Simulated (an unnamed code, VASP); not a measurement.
# Two plane-wave programs on Cs3S

```xyz
4
Lattice="-2.7658 2.7658 5.9100 2.7658 -2.7658 5.9100 2.7658 2.7658 -5.9100" Properties=species:S:1:pos:R:3 pbc="T T T"
Cs    0.0000    0.0000    5.9100
Cs    2.7658    0.0000    2.9550
Cs    0.0000    2.7658    2.9550
S     0.0000    0.0000    0.0000
```

Alike in both runs: functional PBE; k mesh 12 × 12 × 12; occupations gaussian, width 0.1 eV; no spin polarisation.

The unnamed code relaxed the structure, and its values are those at the end. VASP's run is a single point on that final structure, the one shown.

|  | VASP | unnamed code |
| --- | --- | --- |
| version | VASP 6.6.1 | unnamed code |
| potentials or method | VASP PAW PBE potentials, release 64 (Cs_sv, S) | scalar-relativistic, plane waves, PAW |
| plane-wave cutoff (eV) | 520 | 420 |
| valence electrons in the cell | 33 | 33 |

```tsv
	VASP	unnamed code	unnamed code less VASP
gap on the k mesh at the Fermi level (eV)	none	none	-
pressure (GPa)	0.0	0.0	-0.04
```

A gap of «none» marks a metal or a gap that the smearing closes. The functional is the same, so the differences come from potentials, cutoffs and numerics.

Spin-orbit coupling is off throughout.

How long it took:

- unnamed code: 85 s of wall time on 1 thread of an Arm Neoverse V2, started by `dft run input.yaml --threads 1 --pin off --max-ram 2560MiB --backend cpu --events-out ev --progress --plain --runs-dir out`.

Each time is that of a single run on a host shared with other jobs, which can slow it. The unnamed code's time covers its whole relaxation, of 2 steps. The unnamed code was a development build. These times show the scale of the cost.
